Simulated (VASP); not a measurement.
# LiH2RhC (P4/mmm) in VASP: a series of runs, part 2 of 2

VASP 6.6.1. The steps go on from the part before.

## (4) Relaxation of cell and atoms, PBE

This run uses another cell than the first one, of 14.59 Å³/atom.

Contents of INCAR:

```
ALGO = Normal
EDIFF = 1E-6
EDIFFG = -0.04
ENCUT = 600
GGA = PE
IBRION = 2
ISIF = 3
ISMEAR = 0
LASPH = T
LCHARG = F
LREAL = F
LWAVE = F
NELM = 80
NSW = 90
PREC = Accurate
SIGMA = 0.1
```

Contents of KPOINTS:

```
k-points
0
Gamma
  4 4 4
```

Contents of POSCAR:

```
LiH2RhC
1.0
    4.1787688400      0.0000000000      0.0000000000
    0.0000000000      4.1787688400      0.0000000000
    0.0000000000      0.0000000000      4.1787688400
Li H Rh C
1 2 1 1
Direct
    0.5000000000      0.5000000000      0.5000000000
    0.5000000000      0.0000000000      0.0000000000
    0.0000000000      0.5000000000      0.0000000000
    0.0000000000      0.0000000000      0.0000000000
    0.0000000000      0.0000000000      0.5000000000
```

Potentials or basis: VASP PAW PBE potentials, release 64 (Li_sv, H, Rh_pv, C).

On the command line:

```bash
cat potpaw_PBE.64/Li_sv/POTCAR potpaw_PBE.64/H/POTCAR potpaw_PBE.64/Rh_pv/POTCAR potpaw_PBE.64/C/POTCAR > POTCAR
mpirun -np 1 vasp_std > vasp.out
```

OUTCAR:

```text
EDIFF = 1E-6
   EDIFFG = -0.04
   ENCUT = 600
   GGA = PE
   IBRION = 2
   ISIF = 3
   ISMEAR = 0
   LASPH = T
   LREAL = F
   NELM = 80
   NSW = 90
   PREC = Accurate

 ion  position               nearest neighbor table
   1  0.500  0.500  0.500-
   2  0.500  0.000  0.000-   4 2.09   4 2.09
   3  0.000  0.500  0.000-   4 2.09   4 2.09
   4  0.000  0.000  0.000-   2 2.09   3 2.09   5 2.09   5 2.09   3 2.09   2 2.09
   5  0.000  0.000  0.500-   4 2.09   4 2.09

  LATTYP: Found a simple cubic cell.
 ALAT       =     4.1787688400

  Lattice vectors:

 A1 = (   4.1787688400,   0.0000000000,   0.0000000000)
 A2 = (   0.0000000000,   4.1787688400,   0.0000000000)
 A3 = (   0.0000000000,   0.0000000000,   4.1787688400)

Analysis of symmetry for initial positions (statically):
=====================================================================
 Subroutine PRICEL returns:
 Original cell was already a primitive cell.

 Routine SETGRP: Setting up the symmetry group for a
 simple cubic supercell.

 Subroutine GETGRP returns: Found 16 space group operations
 (whereof 16 operations were pure point group operations)
 out of a pool of 48 trial point group operations.

The static configuration has the point symmetry D_4h.

Analysis of symmetry for dynamics (positions and initial velocities):
=====================================================================
 Subroutine PRICEL returns:
 Original cell was already a primitive cell.

 Routine SETGRP: Setting up the symmetry group for a
 simple cubic supercell.

 Subroutine GETGRP returns: Found 16 space group operations
 (whereof 16 operations were pure point group operations)
 out of a pool of 48 trial point group operations.

The dynamic configuration has the point symmetry D_4h.

 Subroutine INISYM returns: Found 16 space group operations
 (whereof 16 operations are pure point group operations),
 and found     1 'primitive' translations

----------------------------------------------------------------------------------------

                                     Primitive cell

  volume of cell :      72.9701

  direct lattice vectors                    reciprocal lattice vectors
     4.178768840  0.000000000  0.000000000     0.239304934  0.000000000  0.000000000
     0.000000000  4.178768840  0.000000000     0.000000000  0.239304934  0.000000000
     0.000000000  0.000000000  4.178768840     0.000000000  0.000000000  0.239304934

  length of vectors
     4.178768840  4.178768840  4.178768840     0.239304934  0.239304934  0.239304934

  position of ions in fractional coordinates (direct lattice)
     0.500000000  0.500000000  0.500000000
     0.500000000  0.000000000  0.000000000
     0.000000000  0.500000000  0.000000000
     0.000000000  0.000000000  0.000000000
     0.000000000  0.000000000  0.500000000

  ion indices of the primitive-cell ions
   primitive index   ion index
                 1           1
                 2           2
                 3           3
                 4           4
                 5           5

----------------------------------------------------------------------------------------

 KPOINTS: k-points

Automatic generation of k-mesh.
 Grid dimensions read from file:
 generate k-points for:    4    4    4

 Generating k-lattice:

  Cartesian coordinates                     Fractional coordinates (reciprocal lattice)
     0.059826233  0.000000000  0.000000000     0.250000000  0.000000000  0.000000000
     0.000000000  0.059826233  0.000000000     0.000000000  0.250000000  0.000000000
     0.000000000  0.000000000  0.059826233     0.000000000  0.000000000  0.250000000

  Length of vectors
     0.059826233  0.059826233  0.059826233

  Shift w.r.t. Gamma in fractional coordinates (k-lattice)
     0.000000000  0.000000000  0.000000000

 Subroutine IBZKPT returns following result:
 ===========================================

 Found     18 irreducible k-points:

 Following reciprocal coordinates:
            Coordinates               Weight
  0.000000  0.000000  0.000000      1.000000
  0.250000  0.000000  0.000000      4.000000
  0.000000  0.000000  0.250000      2.000000
  0.500000  0.000000  0.000000      2.000000
  0.000000  0.000000  0.500000      1.000000
  0.250000  0.250000  0.000000      4.000000
[... 10 lines left out ...]
  0.250000  0.500000  0.500000      4.000000
  0.500000  0.500000  0.500000      1.000000
   k-points           NKPTS =     18   k-points in BZ     NKDIM =     18   number of bands    NBANDS=     16
   number of dos      NEDOS =    301   number of ions     NIONS =      5
   total plane-waves  NPLWV =  46656
   dimension x,y,z NGX =    36 NGY =   36 NGZ =   36
   dimension x,y,z NGXF=    72 NGYF=   72 NGZF=   72
   ions per type =               1   2   1   1
   NGX,Y,Z   is equivalent  to a cutoff of  14.32, 14.32, 14.32 a.u.
   NGXF,Y,Z  is equivalent  to a cutoff of  28.64, 28.64, 28.64 a.u.
 SYSTEM =  unknown system
   PREC   = accura    normal or accurate (medium, high low for compatibility)
   ISTART =      0    job   : 0-new  1-cont  2-samecut
   ICHARG =      2    charge: 1-file 2-atom 10-const
   ISPIN  =      1    spin polarized calculation?
   LNONCOLLINEAR =      F non collinear calculations
   LSORBIT =      F    spin-orbit coupling
   LASPH  =      T    aspherical Exc in radial PAW
   ENCUT  =  600.0 eV  44.10 Ry    6.64 a.u.   8.35  8.35  8.35*2*pi/ulx,y,z
   NELM   =     80;   NELMIN=  2; NELMDL= -5     # of ELM steps
   EDIFF  = 0.1E-05   stopping-criterion for ELM
   LREAL  =      F    real-space projection
   EDIFFG = -.4E-01   stopping-criterion for IOM
   NSW    =     90    number of steps for IOM
   IBRION =      2    ionic relax: 0-MD 1-quasi-New 2-CG
   NFREE  =      1    steps in history (QN), initial steepest desc. (CG)
   ISIF   =      3    stress and relaxation
   ISYM   =      2    0-nonsym 1-usesym 2-fastsym
   POTIM  = 0.5000    time-step for ionic-motion
   TEBEG  =    0.0;   TEEND  =   0.0 temperature during run
   PSTRESS=    0.0 pullay stress
   NELECT =      24.0000    total number of electrons
   NUPDOWN=      -1.0000    fix difference up-down
   EMIN   =  10.00;   EMAX   =-10.00  energy-range for DOS
   EFERMI =   0.00;   METHOD = LEGACY
   ISMEAR =     0;   SIGMA  =   0.10  broadening in eV -4-tet -1-fermi 0-gaus
   EFERMI_NEDOS =   21; number of points for ismear=-14 and -15
   IALGO  =     38    algorithm
   IMIX   =      4    mixing-type and parameters
     AMIX     =   0.40;   BMIX     =  1.00
     AMIX_MAG =   1.60;   BMIX_MAG =  1.00
  volume/ion in A,a.u.               =      14.59        98.49
  Fermi-wavevector in a.u.,A,eV,Ry     =   1.130048  2.135481 17.374756  1.277009
  Thomas-Fermi vector in A             =   2.266743
   LORBIT       =      0    0 simple, 1 ext, 2 COOP (PROOUT), +10 PAW based schemes
   GGA     = PE    functional components
   LHFCALC =     F    Hartree Fock is set to
   AEXX    =    0.0000 exact exchange contribution
   IVDW    =     0    specifies the selected vdW correction
   LEPSILON=     F    determine dielectric tensor
   LRPA    =     F    only Hartree local field effects (RPA)
 conjugate gradient relaxation of ions
 non-spin polarized calculation
 Gauss-broadening in eV      SIGMA  =   0.10
  energy-cutoff  :      600.00
  volume of cell :       72.97
 maximum number of plane-waves:      2469
 NGX is ok and might be reduce to    36

--------------------------------------- Ionic step        1  -------------------------------------------

 number of electron      24.0000015 magnetization

 Free energy of the ion-electron system (eV)
  ---------------------------------------------------
  ext. energy  EPLUGINS =         0.00000000
  ---------------------------------------------------
  free energy    TOTEN  =       -21.89881143 eV

  energy without entropy =      -21.88949342  energy(sigma->0) =      -21.89415242

------------------------ aborting loop because EDIFF is reached ----------------------------------------

  FORCE on cell =-STRESS in cart. coord.  units (eV):
  Direction    XX          YY          ZZ          XY          YZ          ZX
  --------------------------------------------------------------------------------------
  -------------------------------------------------------------------------------------
  Total       -6.9338387     -6.9338387    -14.4530356      0.0000000      0.0000000      0.0000000
  in kB     -152.2436803   -152.2436803   -317.3398491      0.0000000      0.0000000      0.0000000
  external PRESSURE =    -207.2757366 kB  Pullay stress =       0.0000000 kB
[... 995 lines left out ...]
  energy  without entropy=      -24.0119117983  energy(sigma->0) =      -24.01693537

--------------------------------------- Ionic step        9  -------------------------------------------

 number of electron      24.0000002 magnetization

 Free energy of the ion-electron system (eV)
  ---------------------------------------------------
  ext. energy  EPLUGINS =         0.00000000
  ---------------------------------------------------
  free energy    TOTEN  =       -24.03045070 eV

  energy without entropy =      -24.02075417  energy(sigma->0) =      -24.02560244

 E-fermi :   4.7948     XC(G=0): -10.2425

 val. band max:        4.6456031525   @ k =   0.2500   0.2500   0.2500
 cond. band min:       4.8340611360   @ k =   0.5000   0.0000   0.0000
 fundamental gap:      0.1884579835
 Fermi energy:         4.7947659333

 k-point     1 :       0.0000    0.0000    0.0000
  band No.  band energies     occupation
      1     -43.0833      2.00000
      2     -42.4576      2.00000
      3     -42.4576      2.00000
      4     -41.8631      2.00000
      5      -7.1921      2.00000
      6      -3.0781      2.00000
[... 363 lines left out ...]
  FREE ENERGIE OF THE ION-ELECTRON SYSTEM (eV)
  ---------------------------------------------------
  free  energy   TOTEN  =       -24.0304507030 eV

  energy  without entropy=      -24.0207541744  energy(sigma->0) =      -24.02560244

 reached required accuracy - stopping structural energy minimisation
```

OSZICAR:

```text
N       E                     dE             d eps       ncg     rms          rms(c)
DAV:   1     0.141193446620E+03    0.14119E+03   -0.14426E+04   696   0.158E+03
DAV:   2    -0.160477911780E+02   -0.15724E+03   -0.15461E+03   736   0.341E+02
DAV:   3    -0.238907586352E+02   -0.78430E+01   -0.78104E+01  1040   0.651E+01
DAV:   4    -0.241023110330E+02   -0.21155E+00   -0.21142E+00   728   0.968E+00
[... 93 lines left out ...]
DAV:   4    -0.240311213037E+02    0.23850E-02   -0.27364E-02   688   0.108E+00    0.254E-01
DAV:   5    -0.240304379552E+02    0.68335E-03   -0.48099E-03   688   0.620E-01    0.676E-02
DAV:   6    -0.240304458218E+02   -0.78666E-05   -0.27275E-04   736   0.150E-01    0.233E-02
DAV:   7    -0.240304500028E+02   -0.41810E-05   -0.26082E-05   808   0.449E-02    0.103E-02
DAV:   8    -0.240304507030E+02   -0.70020E-06   -0.33601E-06   584   0.130E-02
   9 F= -.24030451E+02 E0= -.24025602E+02  d E =-.715691E-02
```

CONTCAR:

```text
LiH2RhC
   1.00000000000000
     3.5513277534433199    0.0000000000000000    0.0000000000000000
     0.0000000000000000    3.5513277534433199    0.0000000000000000
     0.0000000000000000    0.0000000000000000    3.8002652236681711
  Li              H               Rh              C
     1     2     1     1
Direct
     0.5000000000000000    0.5000000000000000    0.5000000000000000
     0.5000000000000000    0.0000000000000000    0.0000000000000000
     0.0000000000000000    0.5000000000000000    0.0000000000000000
     0.0000000000000000    0.0000000000000000    0.0000000000000000
     0.0000000000000000    0.0000000000000000    0.5000000000000000

  0.00000000E+00  0.00000000E+00  0.00000000E+00
  0.00000000E+00  0.00000000E+00  0.00000000E+00
  0.00000000E+00  0.00000000E+00  0.00000000E+00
  0.00000000E+00  0.00000000E+00  0.00000000E+00
  0.00000000E+00  0.00000000E+00  0.00000000E+00
```

It took 3.7 min on 1 thread of Intel Xeon Platinum 8259CL at 2.50GHz (Skylake/Cascade Lake), shared host; peak memory 0.24 GiB.

Results:

```yaml
Free_energy: -24.0305 eV
Relaxed_volume: 9.59 Å³/atom
Relaxed_cell: a = 3.551 Å, b = 3.551 Å, c = 3.800 Å, α = 90.00°, β = 90.00°, γ = 90.00°
Space_group_after_relaxing_to_0.1_Å: P4/mmm (No. 123)
Energy_gained_by_relaxing: 426.3 meV/atom
Ionic_steps: 9
Pressure_after_relaxing: -0.1 GPa
Band_gap_on_the_k_mesh: zero (bands 12 and 13 overlap by 3.56 eV)
```

The path:
```
step  energy change (eV)  largest force (eV/Å)  pressure (GPa)  volume (Å³)
   1              0.0000                0.0000          -20.73        72.97
   2             -1.3928                0.0000            2.32        54.67
   3             -1.4891                0.0000           -4.74        57.42
   4             -2.0027                0.0000           -2.04        51.28
   5             -2.1207                0.0000            1.35        47.91
   6             -2.1244                0.0000            2.44        47.11
   7             -2.1245                0.0000            2.17        47.31
   8             -2.1231                0.0000           -2.61        48.62
   9             -2.1316                0.0000           -0.11        47.93
```

Final structure:
```cif
data_structure
_symmetry_space_group_name_H-M 'P 1'
_symmetry_Int_Tables_number 1
_cell_length_a 3.5513
_cell_length_b 3.5513
_cell_length_c 3.8003
_cell_angle_alpha 90.000
_cell_angle_beta 90.000
_cell_angle_gamma 90.000
_cell_volume 47.93
loop_
_atom_site_label
_atom_site_type_symbol
_atom_site_fract_x
_atom_site_fract_y
_atom_site_fract_z
_atom_site_occupancy
Li1 Li 0.50000 0.50000 0.50000 1
H1 H 0.50000 0.00000 0.00000 1
H2 H 0.00000 0.50000 0.00000 1
Rh1 Rh 0.00000 0.00000 0.00000 1
C1 C 0.00000 0.00000 0.50000 1
```

Caveat: the k points lie up to 0.44 Å⁻¹ apart in the final cell, too coarse for converged energies and pressures of a metal; the cutoff is under 1.25 times the usual one of these potentials, so pressure, stress and relaxed cells hold a basis-set (Pulay) error; the volume moved by over 15 % at a fixed basis, so the end points are rough.

## (5) The runs side by side

```tsv
task	cell	cutoff (eV)	gap on the mesh (eV)
single point	a = 3.547, b = 3.547, c = 3.806 Å, 5 atoms	520	none
single point	a = 4.179 Å, 5 atoms	520	none
relaxation of cell and atoms	relaxed from a = 4.179 Å, 5 atoms	600	none
```

Alike in all rows: level PBE; potentials or basis VASP PAW PBE potentials, release 64 (Li_sv, H, Rh_pv, C); no spin polarisation; k mesh 4 × 4 × 4; smearing gaussian 0.1 eV.

Caveats: all runs use coarse meshes; the cutoff is under 1.25 times the usual one of these potentials, so pressure, stress and relaxed cells hold a basis-set (Pulay) error; the volume moved by over 15 % at a fixed basis, so the end points are rough (at least some runs).

Total energies depend on the potentials used, so only differences within one code and one set of settings carry meaning.

The gap in the log of VASP goes by the Fermi energy; the results here count the filled bands.